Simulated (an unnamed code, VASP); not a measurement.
## Bi: VASP beside the unnamed code

The input INCAR:

```
PREC = Accurate
ENCUT = 520
EDIFF = 1E-6
ISMEAR = -1
SIGMA = 0.08
LREAL = False
LASPH = True
NELM = 150
ALGO = Normal
ISIF = 2
LWAVE = False
LCHARG = True
MAGMOM = 0 0 0 0 0 0
LORBIT = 11
LSORBIT = True
GGA_COMPAT = False
LORBMOM = True
GGA = PE
LVHAR = True
NBANDS = 42
```

File KPOINTS:

```
Automatic mesh
0
Gamma
  9 9 3
```

File POSCAR:

```
Bi
1.0
    4.5390002997      0.0000000000      0.0000000000
   -2.2695001499      3.9308895674      0.0000000000
    0.0000000000      0.0000000000     11.8290000000
Bi
2
Direct
    0.3333333333      0.6666666667      0.2500000000
    0.6666666667      0.3333333333      0.7500000000
```

Input for the unnamed code:

```yaml
crystal:
  lattice:
    - [4.5390002997, 0.0, 0.0]
    - [-2.2695001499, 3.9308895674, 0.0]
    - [0.0, 0.0, 11.829]
  atoms:
    - { symbol: Bi, position: [0.3333333333, 0.6666666667, 0.25] }
    - { symbol: Bi, position: [0.6666666667, 0.3333333333, 0.75] }
kpoints:
  mp_grid: { grid: [9, 9, 3] }
  band_path:
    path:
      - [0.0, 0.0, 0.0]
      - [0.5, 0.0, 0.0]
      - [0.3333333333, 0.3333333333, 0.0]
      - [0.0, 0.0, 0.0]
      - [0.0, 0.0, 0.5]
      - [0.5, 0.0, 0.5]
      - [0.3333333333, 0.3333333333, 0.5]
      - [0.0, 0.0, 0.5]
      - [0.5, 0.0, 0.5]
    npoints: 5
scf:
  occupations: { method: fermi_dirac, width: 0.08 }
hamiltonian:
  xc: pbe
  pseudopotentials: { kind: all_electron, lapw: { basis_error: 0.00025 } }
output:
  forces: true
  stress: true
  eigenvalues: true
magnetization:
  noncollinear: true
  spin_orbit: true
```

Alike in both runs: task single point; functional PBE; k mesh 9 × 9 × 3; occupations fermi-dirac, width 0.08 eV; non-collinear spin, spin-orbit coupling.

|  | VASP | unnamed code |
| --- | --- | --- |
| version | VASP 6.6.1 | unnamed code |
| potentials or method | VASP PAW PBE potentials, release 64 (Bi_d), cutoff 520 eV | all-electron LAPW |

The unnamed code gave:

| Quantity | Value |
| --- | --- |
| pressure (GPa) | -1.7 |
| traceless stress, the component that is largest in VASP (GPa) | 1.50 |

Task: Estimate VASP's values.

Result: Pressure (GPa): -1.9; traceless stress, the component that is largest in VASP (GPa): 1.61.

The unnamed code ran all-electron here, and VASP with PAW potentials.
